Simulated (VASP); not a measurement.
A run of VASP 6.6.1 is set up as follows.

The input INCAR:

```
PREC     = Accurate       # precision mode
ENCUT    = 520            # plane-wave cutoff, eV
EDIFF    = 1E-6           # SCF threshold, eV
ISMEAR   = 0              # smearing method
SIGMA    = 0.1            # smearing width, eV
LREAL    = F              # projectors in reciprocal space
LASPH    = T              # aspherical terms in the spheres
NELM     = 80             # most SCF steps
ALGO     = Normal         # electronic algorithm
ISIF     = 2              # what is computed and relaxed
LWAVE    = F              # write WAVECAR
LCHARG   = T              # write CHGCAR
GGA      = PE             # functional
LELF     = T              # ELF
LVHAR    = T            
NBANDS   = 21             # bands
```

KPOINTS

```
Automatic mesh
0
Gamma
  4 4 4
```

File POSCAR:

```
AlB2As3
1.0
   -2.8849252800      2.8849252800      3.4746200800
    2.8849252800     -2.8849252800      3.4746200800
    2.8849252800      2.8849252800     -3.4746200800
Al B As
1 2 3
Direct
    0.0000000000      0.0000000000      0.0000000000
    0.5000000000      0.0000000000      0.5000000000
    0.0000000000      0.5000000000      0.5000000000
    0.7500000000      0.2500000000      0.5000000000
    0.2500000000      0.7500000000      0.5000000000
    0.5000000000      0.5000000000      0.0000000000
```

Potentials or basis: VASP PAW PBE potentials, release 64 (Al, B, As).

The run is started by

```bash
$ cat potpaw_PBE.64/Al/POTCAR potpaw_PBE.64/B/POTCAR potpaw_PBE.64/As/POTCAR > POTCAR
$ mpirun -np 1 vasp_std > vasp.out
```

Question: What does it give for the pressure?

Answer: 7.2 GPa.

Question: What does it give for the band gap on the k mesh?

Answer: Zero (bands 12 and 13 overlap by 2.38 eV).

Stress tensor (GPa, compression positive):
```
-2.92  0.00  0.00
 0.00 -2.92  0.00
 0.00  0.00 27.54
```

Caveat: the stress differs along the axes, from -3 to 28 GPa.

Timing: the PBE single point behind this (6 atoms in its input) needed 22 s of wall time on one MPI rank of AMD EPYC 9R45 (Zen 5). The host was shared with other jobs, which can slow a run.
